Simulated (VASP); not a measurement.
Write the native input for VASP 6.6.1 that does the following.

| Property | Result |
| --- | --- |
| Task | single point |
| Functional | PBE |
| Potentials or basis | VASP PAW PBE potentials, release 64 (Sr_sv) |
| Cutoff | 500 eV |
| k mesh | 10 × 10 × 10 |
| Occupations | gaussian, width 0.05 eV |
| Spin | no spin polarisation |
| Dipole correction | no |
| Further INCAR settings | ALGO = Normal; EDIFF = 1e-06; NBANDS = 11 |

The structure of Sr lies in POSCAR:

```
Sr
1.0
    0.0000000000      2.9560689540      2.9560689540
    2.9560689540      0.0000000000      2.9560689540
    2.9560689540      2.9560689540      0.0000000000
Sr
1
Direct
    0.0000000000      0.0000000000      0.0000000000
```

This cell differs from its parent crystal: strained.

The input as run:

INCAR

```
SYSTEM = Sr
PREC     = Accurate       ! precision mode
ENCUT    = 500            ! plane-wave cutoff, eV
EDIFF    = 1E-6           ! SCF threshold, eV
ISMEAR   = 0              ! smearing method
SIGMA    = 0.05           ! smearing width, eV
LREAL    = .False.        ! projectors in reciprocal space
LASPH    = .True.         ! aspherical terms in the spheres
NELM     = 120            ! most SCF steps
ALGO     = Normal         ! electronic algorithm
ISIF     = 2              ! what is computed and relaxed
LWAVE    = .False.        ! write WAVECAR
LCHARG   = .True.         ! write CHGCAR
GGA      = PE             ! functional
LELF     = .True.         ! ELF
LVHAR    = .True.       
NBANDS   = 11             ! bands
GGA_COMPAT= .False.
```

KPOINTS

```
regular mesh
0
Gamma
  10 10 10
  0 0 0
```

Potentials or basis: VASP PAW PBE potentials, release 64 (Sr_sv).

Run with:

```console
$ cat potpaw_PBE.64/Sr_sv/POTCAR > POTCAR
$ mpirun -np 1 vasp_std > vasp.out
```

It gave:

| Item | Value |
| --- | --- |
| Pressure | 0.7 GPa |
| Band gap on the k mesh | zero (bands 5 and 6 overlap by 0.01 eV) |

Caveat: the cell differs from its parent crystal (strained).

It took 29 s on 1 thread of Intel(R) Xeon(R) Platinum 8259CL CPU @ 2.50GHz (Skylake/Cascade Lake), with other jobs on the host, peak memory 0.18 GiB.
